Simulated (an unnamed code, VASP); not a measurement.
AlGaAs2 in VASP and in the unnamed code

The input INCAR:

```
PREC = Accurate
ENCUT = 520
EDIFF = 1E-6
ISMEAR = 0
SIGMA = 0.01
LREAL = F
LASPH = T
NELM = 100
ALGO = Normal
ISIF = 2
LWAVE = F
LCHARG = F
GGA = PE
NBANDS = 21
```

Contents of KPOINTS:

```
Automatic mesh
0
Gamma
  6 6 4
```

File POSCAR:

```
AlGaAs2
1.0
    4.1019930822      0.0000000000      0.0000000000
    0.0000000000      4.1019930822      0.0000000000
    0.0000000000      0.0000000000      5.7789711895
Al As Ga
1 2 1
Direct
    0.0000000000      0.0000000000      0.0000000000
    0.0000000000      0.5000000000      0.2483757772
    0.5000000000      0.0000000000      0.7516242228
    0.5000000000      0.5000000000      0.5000000000
```

Input for the unnamed code:

```yaml
crystal:
  lattice:
    - [4.1019930822, 0.0, 0.0]
    - [0.0, 4.1019930822, 0.0]
    - [0.0, 0.0, 5.7789711895]
  atoms:
    - { symbol: Al, position: [0.0, 0.0, 0.0] }
    - { symbol: As, position: [0.0, 0.5, 0.2483757772] }
    - { symbol: Ga, position: [0.5, 0.5, 0.5] }
    - { symbol: As, position: [0.5, 0.0, 0.7516242228] }
kpoints:
  mp_grid: { grid: [6, 6, 4] }
hamiltonian:
  xc: pbe
scf:
  occupations: { method: fixed }
  n_extra_bands: 5
output:
  forces: true
  stress: true
  eigenvalues: true
```

Alike in both runs: task single point; functional PBE; k mesh 6 × 6 × 4; no spin polarisation.

```csv
,VASP,unnamed code
version,VASP 6.6.1,unnamed code
potentials or method,"VASP PAW PBE potentials, release 64 (Al, As, Ga_d)","plane waves, PAW"
plane-wave cutoff (eV),520,420
occupations,"gaussian, width 0.01 eV",fixed
valence electrons in the cell,26,46
```

|  | VASP | unnamed code | unnamed code less VASP |
| --- | --- | --- | --- |
| gap on the k mesh at the Fermi level (eV) | 0.68 | 0.67 | -0.001 |
| pressure (GPa) | -1.6 | -1.8 | -0.15 |
| rms of the force components (eV/Å) | 0.005 | 0.004 | -0.0015 |

VASP's potentials hold 26 valence electrons a cell and the unnamed code's 46, so a difference there can come from the potentials and not from the codes.

Cost of the runs:

|  | VASP | unnamed code |
| --- | --- | --- |
| wall time | not given | 7.2 s |
| run on | 1 core | 2 threads |
| processor | AMD EPYC 9R45 (Zen 5) | Arm Neoverse N1 |
| launch command | `mpirun -np 1 vasp_std > vasp.out` | `dft run input.yaml --threads 2 --pin off --max-ram 2764MiB --backend cpu --events-out ev --progress --plain --runs-dir out` |

Each run was timed once on a shared host, so it is rough. A time includes anything else that the run computed. The unnamed code was a development build. These times show the scale of the cost.
